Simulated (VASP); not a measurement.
# Ga2Sb2CO in VASP: a series of runs, part 2 of 2

VASP 6.6.1. Earlier steps stand in the parts before.

### 6 Single point, PBE+D3(BJ)

Contents of INCAR:

```
  PREC = Accurate
  ENCUT = 520
  EDIFF = 1E-6
  ISMEAR = 0
  SIGMA = 0.1
  LREAL = False
  LASPH = True
  NELM = 120
  ALGO = Normal
  ISIF = 2
  LWAVE = False
  LCHARG = False
  LDIPOL = True
  IDIPOL = 3
  DIPOL = 0.5 0.5 0.348
  GGA = PE
  IVDW = 12
  NBANDS = 42
  GGA_COMPAT = False
  NELMDL = -8
```

Contents of KPOINTS:

```
regular mesh
0
Gamma
  6 6 1
```

Contents of POSCAR:

```
Ga2Sb2CO
1.0
    4.3343814647      0.0000000000      0.0000000000
   -2.1671907324      3.7536844581      0.0000000000
    0.0000000000      0.0000000000     23.6197422994
Sb Ga O C
2 2 1 1
Direct
    0.0000000000      0.0000000000      0.1693498578
    0.3333333333      0.6666666667      0.3259656336
    0.3333333333      0.6666666667      0.2068080104
    0.6666666667      0.3333333333      0.3585874135
    0.6666666667      1.0000000000      0.4898335533
    0.6666666667      1.0000000000      0.5385216375
```

Potentials or basis: VASP PAW PBE potentials, release 64 (Sb_d_GW, Ga_d, O, C).

Command:

```
cat potpaw_PBE.64/Sb_d_GW/POTCAR potpaw_PBE.64/Ga_d/POTCAR potpaw_PBE.64/O/POTCAR potpaw_PBE.64/C/POTCAR > POTCAR
mpirun -np 1 vasp_std > vasp.out
```

OUTCAR:

```text
PREC = Accurate
   ENCUT = 520
   EDIFF = 1E-6
   ISMEAR = 0
   LREAL = False
   LASPH = True
   NELM = 120
   ISIF = 2
   GGA = PE
   IVDW = 12
   NELMDL = -8
 IVDW          = 12

 ion  position               nearest neighbor table
   1  0.000  0.000  0.169-   3 2.65   3 2.65   3 2.65
   2  0.333  0.667  0.326-   4 2.62   4 2.62   4 2.62   3 2.81
   3  0.333  0.667  0.207-   1 2.65   1 2.65   1 2.65   2 2.81
   4  0.667  0.333  0.359-   2 2.62   2 2.62   2 2.62
   5  0.667  0.000  0.490-   6 1.15
   6  0.667  0.000  0.539-   5 1.15

  LATTYP: Found a hexagonal cell.
 ALAT       =     4.3343814647
 C/A-ratio  =     5.4493916818

[... 1106 lines left out ...]
  Total      -0.11347    -0.09451    -0.93709    -0.01851     0.00340     0.06724
  in kB      -0.47309    -0.39405    -3.90688    -0.07718     0.01417     0.28033
  external pressure =       -1.59 kB  Pullay stress =        0.00 kB

 VOLUME and BASIS-vectors are now :
 -----------------------------------------------------------------------------
  energy-cutoff  :      520.00
  volume of cell :      384.29
      direct lattice vectors                 reciprocal lattice vectors
     4.334381465  0.000000000  0.000000000     0.230713427  0.133202459  0.000000000
    -2.167190732  3.753684458  0.000000000     0.000000000  0.266404918  0.000000000
     0.000000000  0.000000000 23.619742299     0.000000000  0.000000000  0.042337464

 POSITION                                       TOTAL-FORCE (eV/Angst)
 -----------------------------------------------------------------------------------
      0.00000      0.00000      4.00000        -0.002076     -0.006030      0.162751
     -0.00000      2.50246      7.69922        -0.007174      0.003285     -0.024991
     -0.00000      2.50246      4.88475         0.000224      0.000596     -0.139762
      2.16719      1.25123      8.46974        -0.011404      0.009086     -0.029957
      2.88959      0.00000     11.56974         0.028129     -0.009122      0.679729
      2.88959      0.00000     12.71974        -0.007698      0.002185     -0.647770
 -----------------------------------------------------------------------------------
    total drift:                                0.000446      0.000127     -0.001735

  FREE ENERGIE OF THE ION-ELECTRON SYSTEM (eV)
  ---------------------------------------------------
  free  energy   TOTEN  =       -29.2862030361 eV

  energy  without entropy=      -29.2795581673  energy(sigma->0) =      -29.28288060

 vacuum level on the upper side and lower side of the slab         2.449         3.624
```

OSZICAR:

```text
N       E                     dE             d eps       ncg     rms          rms(c)
DAV:   1     0.650849565297E+03    0.65085E+03   -0.26851E+04  2606   0.103E+04
DAV:   2     0.158287567535E+03   -0.49256E+03   -0.47019E+03  2950   0.182E+03
DAV:   3    -0.314439324553E+01   -0.16143E+03   -0.15818E+03  3278   0.331E+02
[... 17 lines left out ...]
DAV:  21    -0.282860211355E+02   -0.48771E-04   -0.80976E-06  1912   0.216E-02    0.178E-03
DAV:  22    -0.282860394766E+02   -0.18341E-04   -0.28412E-06  1600   0.159E-02    0.838E-04
DAV:  23    -0.282860440573E+02   -0.45807E-05   -0.54907E-07  1352   0.158E-02    0.504E-04
DAV:  24    -0.282860467030E+02   -0.26457E-05   -0.36268E-07  1336   0.109E-02    0.430E-04
DAV:  25    -0.282860474675E+02   -0.76447E-06   -0.20356E-07  1352   0.112E-02
   1 F= -.29286203E+02 E0= -.29282881E+02  d E =-.664487E-02
```

It took 9.4 min on 1 thread of AMD EPYC 7R13 (Zen 3), shared host; peak memory 0.66 GiB.

Results:

* Free energy: -29.2862 eV
* Largest force: 0.680 eV/Å
* Band gap on the k mesh: 0.03 eV (least direct gap 0.14 eV)
* Dispersion energy per atom: -0.167 eV

Forces on the atoms (eV/Å):
```
Sb  -0.002 -0.006  0.163
Sb  -0.007  0.003 -0.025
Ga   0.000  0.001 -0.140
Ga  -0.011  0.009 -0.030
O    0.028 -0.009  0.680
C   -0.008  0.002 -0.648
```

Levels at points of the mesh, in eV from the valence-band top:
| k point | band 29 | band 30 | band 31 | band 32 | band 33 | band 34 | band 35 | band 36 | band 37 | band 38 |
| --- | --- | --- | --- | --- | --- | --- | --- | --- | --- | --- |
| (0.00, 0.00, 0.00) | -2.11 | -1.14 | -1.14 | 0.00 | 0.00 | 0.14 | 0.90 | 1.36 | 1.37 | 1.80 |
| (0.50, 0.00, 0.00) | -5.78 | -2.54 | -2.47 | -1.30 | -1.19 | 0.41 | 0.59 | 1.19 | 1.24 | 1.66 |
| (0.00, 0.50, 0.00) | -5.78 | -2.54 | -2.47 | -1.30 | -1.21 | 0.36 | 0.64 | 1.18 | 1.24 | 1.69 |
| (0.50, 0.50, 0.00) | -5.78 | -2.52 | -2.47 | -1.30 | -1.20 | 0.32 | 0.65 | 1.16 | 1.25 | 1.66 |

Caveat: spin-orbit coupling is left out, which moves the levels of the heavy elements.

### 7 Overview

| potentials or basis | cell | gap on the mesh (eV) | largest force (eV/Å) |
| --- | --- | --- | --- |
| VASP PAW PBE potentials, release 64 (Sb, Ga_d, O, C) | as given, atomic positions A | 0.04 | 0.68 |
| VASP PAW PBE potentials, release 64 (Sb, Ga_d, O, C) | as given, atomic positions B | 0.04 | 0.70 |
| VASP PAW PBE potentials, release 64 (Sb, Ga_d, O, C) | as given, atomic positions C | 0.03 | 0.66 |
| VASP PAW PBE potentials, release 64 (Sb, Ga_d, O, C) | as given, atomic positions D | 0.03 | 0.69 |
| VASP PAW PBE potentials, release 64 (Sb_d_GW, Ga_d, O, C) | as given, atomic positions E | 0.03 | 0.68 |

Alike in all rows: task single point; level PBE+D3(BJ); no spin polarisation; k mesh 6 × 6 × 1; cutoff (eV) 520; smearing gaussian 0.1 eV.

Caveats: spin-orbit coupling is left out, which moves the levels of the heavy elements.

Absolute energies hang on the potentials; compare differences alone.
